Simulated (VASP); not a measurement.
Crystal: BaTiO3.

```
CELL_PARAMETERS angstrom
4.00600 0.00000 0.00000
0.00000 4.00600 0.00000
0.00000 0.00000 4.00600
ATOMIC_POSITIONS crystal
Ba 0.50000 0.50000 0.50000
Ti 0.00000 0.00000 0.00000
O 0.50000 0.00000 0.00000
O 0.00000 0.50000 0.00000
O 0.00000 0.00000 0.50000
```

```yaml
Program: VASP 6.6.1
Task: relaxation of cell and atoms
Functional: PBEsol
Potentials_or_basis: VASP PAW PBE potentials, release 64 (Ba_sv, Ti_sv, O)
Cutoff: 600 eV
k_mesh: 8 × 8 × 8
Occupations: gaussian, width 0.02 eV
Spin: no spin polarisation
```

At the start: pressure -2.9 GPa; volume 12.86 Å³/atom.

Question: Where does the relaxation end?

Answer: Over 3 steps the energy falls by 2.1 meV/atom and the volume is 12.64 Å³/atom (-1.7 %); space group Pm-3m (No. 221, to 0.1 Å) before and after.

The path:
| step | energy change (eV) | largest force (eV/Å) | pressure (GPa) | volume (Å³) |
| --- | --- | --- | --- | --- |
| 1 | 0.0000 | 0.0000 | -2.94 | 64.29 |
| 2 | 0.0001 | 0.0000 | 3.16 | 62.12 |
| 3 | -0.0103 | 0.0000 | 0.00 | 63.19 |

Final structure:
```
Ba Ti O
1.0
     3.98308    0.00000    0.00000
     0.00000    3.98308    0.00000
     0.00000    0.00000    3.98308
Ba Ti O
1 1 3
Direct
  0.50000 0.50000 0.50000
  0.00000 0.00000 0.00000
  0.50000 0.00000 0.00000
  0.00000 0.50000 0.00000
  0.00000 0.00000 0.50000
```

Caveat: the PAW data sets were made with another functional, which shifts forces and pressure a little.

The PBEsol cell relaxation behind this (5 atoms in its input) needed 4.1 min of wall time on one MPI rank of Intel Xeon 8259CL. The command was `mpirun -np 1 vasp_std > vasp.out`. The host was shared with other jobs.
